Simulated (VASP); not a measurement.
# BaZrO3 (Pm-3m) in VASP: single point with PBE0

Aim: the single point of BaZrO3 with PBE0.

Everything below comes from runs of VASP 6.6.1. Logs are shortened: lines on timing, memory, paths and dates and some standing lists are left out, and cuts for length are marked.

### 1 The cell of the first run

Symmetry: Pm-3m, No. 221, cubic system. Conventional cell: a = 4.205 Å, b = 4.205 Å, c = 4.205 Å, α = 90.00°, β = 90.00°, γ = 90.00°. Within 3.9 Å of Ba (site symmetry m-3m) lie 12 O at 2.97 Å and 8 Zr at 3.64 Å. Zr (site symmetry m-3m) has 6 O at 2.10 Å within 2.8 Å. Within 2.8 Å of O (site symmetry 4/mmm) lie 2 Zr at 2.10 Å.

### 2 Single point, PBE0

Contents of POSCAR:

```
BaZrO3
1.0
    4.2053551806      0.0000000000      0.0000000000
    0.0000000000      4.2053551806      0.0000000000
    0.0000000000      0.0000000000      4.2053551806
Ba Zr O
1 1 3
Direct
    0.0000000000      0.0000000000      0.0000000000
    0.5000000000      0.5000000000      0.5000000000
    0.5000000000      0.5000000000      0.0000000000
    0.5000000000      0.0000000000      0.5000000000
    0.0000000000      0.5000000000      0.5000000000
```

Contents of INCAR.step1:

```
ALGO = Normal
EDIFF = 1E-5
ENCUT = 520
GGA = PE
ISIF = 2
ISMEAR = 0
LASPH = True
LCHARG = False
LREAL = False
LWAVE = True
NBANDS = 28
NELM = 60
PREC = Accurate
SIGMA = 0.01
```

Contents of INCAR.step2:

```
AEXX = 0.25
ALGO = Normal
EDIFF = 1E-6
ENCUT = 520
GGA = PE
ISIF = 2
ISMEAR = 0
ISTART = 1
LASPH = True
LCHARG = False
LHFCALC = True
LREAL = False
LWAVE = False
NBANDS = 28
NELM = 60
PREC = Accurate
PRECFOCK = Fast
SIGMA = 0.01
```

Contents of KPOINTS:

```
k-points
0
Gamma
  4 4 4
```

Potentials or basis: VASP PAW PBE potentials, release 64 (Ba_sv, Zr_sv, O).

Started as:

```bash
$ cat potpaw_PBE.64/Ba_sv/POTCAR potpaw_PBE.64/Zr_sv/POTCAR potpaw_PBE.64/O/POTCAR > POTCAR
$ cp INCAR.step1 INCAR
$ mpirun -np 1 vasp_std > vasp.out
$ cp INCAR.step2 INCAR
$ mpirun -np 1 vasp_std > vasp.out
```

OUTCAR:

```text
AEXX = 0.25
   EDIFF = 1E-6
   ENCUT = 520
   GGA = PE
   ISIF = 2
   ISMEAR = 0
   ISTART = 1
   LASPH = True
   LHFCALC = True
   LREAL = False
   NELM = 60
   PREC = Accurate
   PRECFOCK = Fast

 ion  position               nearest neighbor table
   1  0.000  0.000  0.000-   3 2.97   4 2.97   5 2.97   4 2.97   5 2.97   3 2.97   5 2.97   5 2.97
                             3 2.97   4 2.97   4 2.97   3 2.97   2 3.64   2 3.64   2 3.64   2 3.64
   2  0.500  0.500  0.500-   3 2.10   4 2.10   5 2.10   3 2.10   4 2.10   5 2.10   1 3.64   1 3.64
                             1 3.64   1 3.64   1 3.64   1 3.64   1 3.64   1 3.64
   3  0.500  0.500  0.000-   2 2.10   2 2.10   1 2.97   1 2.97   1 2.97   1 2.97
   4  0.500  0.000  0.500-   2 2.10   2 2.10   1 2.97   1 2.97   1 2.97   1 2.97
   5  0.000  0.500  0.500-   2 2.10   2 2.10   1 2.97   1 2.97   1 2.97   1 2.97

  LATTYP: Found a simple cubic cell.
 ALAT       =     4.2053551806

  Lattice vectors:

 A1 = (   4.2053551806,   0.0000000000,   0.0000000000)
 A2 = (   0.0000000000,   4.2053551806,   0.0000000000)
 A3 = (   0.0000000000,   0.0000000000,   4.2053551806)

Analysis of symmetry for initial positions (statically):
=====================================================================
 Subroutine PRICEL returns:
 Original cell was already a primitive cell.

 Routine SETGRP: Setting up the symmetry group for a
 simple cubic supercell.

 Subroutine GETGRP returns: Found 48 space group operations
 (whereof 48 operations were pure point group operations)
 out of a pool of 48 trial point group operations.

The static configuration has the point symmetry O_h .

Analysis of symmetry for dynamics (positions and initial velocities):
=====================================================================
 Subroutine PRICEL returns:
 Original cell was already a primitive cell.

 Routine SETGRP: Setting up the symmetry group for a
 simple cubic supercell.

 Subroutine GETGRP returns: Found 48 space group operations
 (whereof 48 operations were pure point group operations)
 out of a pool of 48 trial point group operations.

The dynamic configuration has the point symmetry O_h .

 Subroutine INISYM returns: Found 48 space group operations
 (whereof 48 operations are pure point group operations),
 and found     1 'primitive' translations

----------------------------------------------------------------------------------------

                                     Primitive cell

  volume of cell :      74.3718

  direct lattice vectors                    reciprocal lattice vectors
     4.205355181  0.000000000  0.000000000     0.237792043  0.000000000  0.000000000
     0.000000000  4.205355181  0.000000000     0.000000000  0.237792043  0.000000000
     0.000000000  0.000000000  4.205355181     0.000000000  0.000000000  0.237792043

  length of vectors
     4.205355181  4.205355181  4.205355181     0.237792043  0.237792043  0.237792043

  position of ions in fractional coordinates (direct lattice)
     0.000000000  0.000000000  0.000000000
     0.500000000  0.500000000  0.500000000
     0.500000000  0.500000000  0.000000000
     0.500000000  0.000000000  0.500000000
     0.000000000  0.500000000  0.500000000

  ion indices of the primitive-cell ions
   primitive index   ion index
                 1           1
                 2           2
                 3           3
                 4           4
                 5           5

----------------------------------------------------------------------------------------

 KPOINTS: k-points

Automatic generation of k-mesh.
 Grid dimensions read from file:
 generate k-points for:    4    4    4

 Generating k-lattice:

  Cartesian coordinates                     Fractional coordinates (reciprocal lattice)
     0.059448011  0.000000000  0.000000000     0.250000000  0.000000000  0.000000000
     0.000000000  0.059448011  0.000000000     0.000000000  0.250000000  0.000000000
     0.000000000  0.000000000  0.059448011     0.000000000  0.000000000  0.250000000

  Length of vectors
     0.059448011  0.059448011  0.059448011

  Shift w.r.t. Gamma in fractional coordinates (k-lattice)
     0.000000000  0.000000000  0.000000000

 Subroutine IBZKPT returns following result:
 ===========================================

 Found     10 irreducible k-points:

 Following reciprocal coordinates:
            Coordinates               Weight
  0.000000  0.000000  0.000000      1.000000
  0.250000  0.000000  0.000000      6.000000
  0.500000  0.000000  0.000000      3.000000
  0.250000  0.250000  0.000000     12.000000
  0.500000  0.250000  0.000000     12.000000
  0.500000  0.500000  0.000000      3.000000
  0.250000  0.250000  0.250000      8.000000
  0.500000  0.250000  0.250000     12.000000
  0.500000  0.500000  0.250000      6.000000
  0.500000  0.500000  0.500000      1.000000
   k-points           NKPTS =     10   k-points in BZ     NKDIM =     64   number of bands    NBANDS=     28
   number of dos      NEDOS =    301   number of ions     NIONS =      5
   total plane-waves  NPLWV =  32768
   dimension x,y,z NGX =    32 NGY =   32 NGZ =   32
   dimension x,y,z NGXF=    64 NGYF=   64 NGZF=   64
   ions per type =               1   1   3
   NGX,Y,Z   is equivalent  to a cutoff of  12.65, 12.65, 12.65 a.u.
   NGXF,Y,Z  is equivalent  to a cutoff of  25.30, 25.30, 25.30 a.u.
 SYSTEM =  unknown system
   PREC   = accura    normal or accurate (medium, high low for compatibility)
   ISTART =      1    job   : 0-new  1-cont  2-samecut
   ICHARG =      0    charge: 1-file 2-atom 10-const
   ISPIN  =      1    spin polarized calculation?
   LNONCOLLINEAR =      F non collinear calculations
   LSORBIT =      F    spin-orbit coupling
   LASPH  =      T    aspherical Exc in radial PAW
   ENCUT  =  520.0 eV  38.22 Ry    6.18 a.u.   7.82  7.82  7.82*2*pi/ulx,y,z
   NELM   =     60;   NELMIN=  2; NELMDL=  0     # of ELM steps
   EDIFF  = 0.1E-05   stopping-criterion for ELM
   LREAL  =      F    real-space projection
   EDIFFG = 0.1E-04   stopping-criterion for IOM
   NSW    =      0    number of steps for IOM
   IBRION =     -1    ionic relax: 0-MD 1-quasi-New 2-CG
   NFREE  =      0    steps in history (QN), initial steepest desc. (CG)
   ISIF   =      2    stress and relaxation
   ISYM   =      3    0-nonsym 1-usesym 2-fastsym
   POTIM  = 0.5000    time-step for ionic-motion
   TEBEG  =    0.0;   TEEND  =   0.0 temperature during run
   PSTRESS=    0.0 pullay stress
   NELECT =      40.0000    total number of electrons
   NUPDOWN=      -1.0000    fix difference up-down
   EMIN   =  10.00;   EMAX   =-10.00  energy-range for DOS
   EFERMI =   0.00;   METHOD = LEGACY
   ISMEAR =     0;   SIGMA  =   0.01  broadening in eV -4-tet -1-fermi 0-gaus
   EFERMI_NEDOS =   21; number of points for ismear=-14 and -15
   IALGO  =     38    algorithm
   IMIX   =      1    mixing-type and parameters
     AMIX     =   0.40;   BMIX     =  1.00
     AMIX_MAG =   1.60;   BMIX_MAG =  1.00
  volume/ion in A,a.u.               =      14.87       100.38
  Fermi-wavevector in a.u.,A,eV,Ry     =   1.331350  2.515886 24.116218  1.772492
  Thomas-Fermi vector in A             =   2.460367
   LORBIT       =      0    0 simple, 1 ext, 2 COOP (PROOUT), +10 PAW based schemes
   GGA     = PE    functional components
   LHFCALC =     T    Hartree Fock is set to
   PRECFOCK=fast      Normal, Fast or Accurate (Low or Medium for compatibility)
   ENCUT4O =  -1.0   cutoff for four orbital integrals eV
   NKREDX  =     1    reduce k-point grid by
   NKREDY  =     1    reduce k-point grid by
   NKREDZ  =     1    reduce k-point grid by
   AEXX    =    0.2500 exact exchange contribution
   HFSCREEN=    0.0000 screening length (either q_TF or 0.3 A-1)
   HFSCREENC=   0.0000 screening length for correlation (either q_TF or 0.3 A-1)
   ENCUTFOCK=  -1.0 apply spherical cutoff to Coloumb kernel
   IVDW    =     0    specifies the selected vdW correction
   LEPSILON=     F    determine dielectric tensor
   LRPA    =     F    only Hartree local field effects (RPA)
 non-spin polarized calculation
 Gauss-broadening in eV      SIGMA  =   0.01
  energy-cutoff  :      520.00
  volume of cell :       74.37
 maximum number of plane-waves:      2016
 NGX is ok and might be reduce to    32
  NGX = 18; NGY = 18; NGZ = 18

 number of electron      39.9999994 magnetization

 Free energy of the ion-electron system (eV)
  ---------------------------------------------------
  ext. energy  EPLUGINS =         0.00000000
  ---------------------------------------------------
  free energy    TOTEN  =       -52.57287707 eV

  energy without entropy =      -52.57287707  energy(sigma->0) =      -52.57287707

 E-fermi :   2.3549     XC(G=0):  -8.4377

 val. band max:        2.2863887843   @ k =   0.5000   0.5000   0.5000
 cond. band min:       7.6957927991   @ k =   0.0000   0.0000   0.0000
 fundamental gap:      5.4094040149
 Fermi energy:         2.3548715022

 k-point     1 :       0.0000    0.0000    0.0000
  band No.  band energies     occupation
      1     -47.7127      2.00000
      2     -24.4732      2.00000
      3     -24.4732      2.00000
      4     -24.4732      2.00000
      5     -24.4336      2.00000
      6     -15.6810      2.00000
[... 20 lines left out ...]
     27      12.0536      0.00000
     28      12.0536      0.00000

 k-point     2 :       0.2500    0.0000    0.0000
  band No.  band energies     occupation
      1     -47.7109      2.00000
      2     -24.7200      2.00000
      3     -24.4682      2.00000
      4     -24.4682      2.00000
      5     -24.2999      2.00000
      6     -15.7241      2.00000
[... 20 lines left out ...]
     27      12.0559      0.00000
     28      12.5805      0.00000

 k-point     3 :       0.5000    0.0000    0.0000
  band No.  band energies     occupation
      1     -47.7090      2.00000
      2     -24.8781      2.00000
      3     -24.4632      2.00000
      4     -24.4632      2.00000
      5     -24.2466      2.00000
      6     -15.8343      2.00000
[... 20 lines left out ...]
     27      12.0392      0.00000
     28      13.2872      0.00000

 k-point     4 :       0.2500    0.2500    0.0000
  band No.  band energies     occupation
      1     -47.7090      2.00000
      2     -24.7115      2.00000
      3     -24.6184      2.00000
      4     -24.4632      2.00000
      5     -24.2780      2.00000
      6     -15.6054      2.00000
[... 20 lines left out ...]
     27      12.7373      0.00000
     28      12.9801      0.00000

 k-point     5 :       0.5000    0.2500    0.0000
  band No.  band energies     occupation
      1     -47.7072      2.00000
      2     -24.8221      2.00000
      3     -24.6141      2.00000
      4     -24.4584      2.00000
      5     -24.2826      2.00000
      6     -15.6112      2.00000
[... 20 lines left out ...]
     27      12.9089      0.00000
     28      13.1708      0.00000

 k-point     6 :       0.5000    0.5000    0.0000
  band No.  band energies     occupation
      1     -47.7054      2.00000
      2     -24.7558      2.00000
      3     -24.7558      2.00000
      4     -24.4536      2.00000
      5     -24.3289      2.00000
      6     -15.5172      2.00000
[... 20 lines left out ...]
     27      13.9948      0.00000
     28      13.9948      0.00000

 k-point     7 :       0.2500    0.2500    0.2500
  band No.  band energies     occupation
      1     -47.7072      2.00000
      2     -24.6860      2.00000
      3     -24.6127      2.00000
      4     -24.6127      2.00000
      5     -24.2781      2.00000
      6     -15.1840      2.00000
[... 20 lines left out ...]
     27      13.1141      0.00000
     28      13.1141      0.00000

 k-point     8 :       0.5000    0.2500    0.2500
  band No.  band energies     occupation
      1     -47.7054      2.00000
      2     -24.7872      2.00000
      3     -24.6099      2.00000
      4     -24.6071      2.00000
      5     -24.2948      2.00000
      6     -15.1342      2.00000
[... 20 lines left out ...]
     27      12.3577      0.00000
     28      13.5320      0.00000

 k-point     9 :       0.5000    0.5000    0.2500
  band No.  band energies     occupation
      1     -47.7035      2.00000
      2     -24.7495      2.00000
      3     -24.7495      2.00000
      4     -24.6029      2.00000
      5     -24.3095      2.00000
      6     -14.9619      2.00000
[... 20 lines left out ...]
     27      12.8900      0.00000
     28      14.1819      0.00000

 k-point    10 :       0.5000    0.5000    0.5000
  band No.  band energies     occupation
      1     -47.7017      2.00000
      2     -24.7432      2.00000
      3     -24.7432      2.00000
      4     -24.7432      2.00000
      5     -24.2900      2.00000
      6     -14.3604      2.00000
[... 20 lines left out ...]
     27      13.9121      0.00000
     28      13.9121      0.00000

------------------------ aborting loop because EDIFF is reached ----------------------------------------

  FORCE on cell =-STRESS in cart. coord.  units (eV):
  Direction    XX          YY          ZZ          XY          YZ          ZX
  --------------------------------------------------------------------------------------
  -------------------------------------------------------------------------------------
  Total       -0.2850608     -0.2850608     -0.2850608     -0.0000000     -0.0000000      0.0000000
  in kB       -6.1410128     -6.1410128     -6.1410128     -0.0000000     -0.0000000      0.0000000
  external PRESSURE =      -6.1410128 kB  Pullay stress =       0.0000000 kB

 VOLUME and BASIS-vectors are now :
 -----------------------------------------------------------------------------
  energy-cutoff  :      520.00
  volume of cell :       74.37
      direct lattice vectors                 reciprocal lattice vectors
     4.205355181  0.000000000  0.000000000     0.237792043  0.000000000  0.000000000
     0.000000000  4.205355181  0.000000000     0.000000000  0.237792043  0.000000000
     0.000000000  0.000000000  4.205355181     0.000000000  0.000000000  0.237792043

 POSITION                                       TOTAL-FORCE (eV/Angst)
 -----------------------------------------------------------------------------------
      0.00000      0.00000      0.00000         0.000000      0.000000      0.000000
      2.10268      2.10268      2.10268         0.000000      0.000000      0.000000
      2.10268      2.10268      0.00000         0.000000      0.000000      0.000000
      2.10268      0.00000      2.10268         0.000000      0.000000      0.000000
      0.00000      2.10268      2.10268         0.000000      0.000000      0.000000
 -----------------------------------------------------------------------------------
    total drift:                                0.000000     -0.000000     -0.000000

  FREE ENERGIE OF THE ION-ELECTRON SYSTEM (eV)
  ---------------------------------------------------
  free  energy   TOTEN  =       -52.5728770703 eV

  energy  without entropy=      -52.5728770703  energy(sigma->0) =      -52.57287707
```

Wall time 10 min (1 thread of Intel Xeon 6975P-C (Granite Rapids), shared host); peak memory 0.2 GiB.

Results:

```
Free energy            : -52.5729 eV
Pressure               : -0.6 GPa
Band gap on the k mesh : 5.41 eV (least direct gap 5.71 eV)
```

Levels at points of the mesh, in eV from the valence-band top:
| k point | band 18 | band 19 | band 20 | band 21 | band 22 | band 23 |
| --- | --- | --- | --- | --- | --- | --- |
| (0.00, 0.00, 0.00) | -0.30 | -0.30 | -0.30 | 5.41 | 5.41 | 5.41 |
| (0.50, 0.00, 0.00) | -1.74 | -0.58 | -0.58 | 5.89 | 8.12 | 8.12 |
| (0.50, 0.50, 0.00) | -1.00 | -1.00 | -0.08 | 8.08 | 8.08 | 8.83 |
| (0.50, 0.50, 0.50) | 0.00 | 0.00 | 0.00 | 8.25 | 8.25 | 8.25 |

Caveat: the PAW data sets were made with another functional, which shifts forces and pressure a little; spin-orbit coupling is left out, which moves the levels of the heavy elements. A k mesh can miss the band edges.
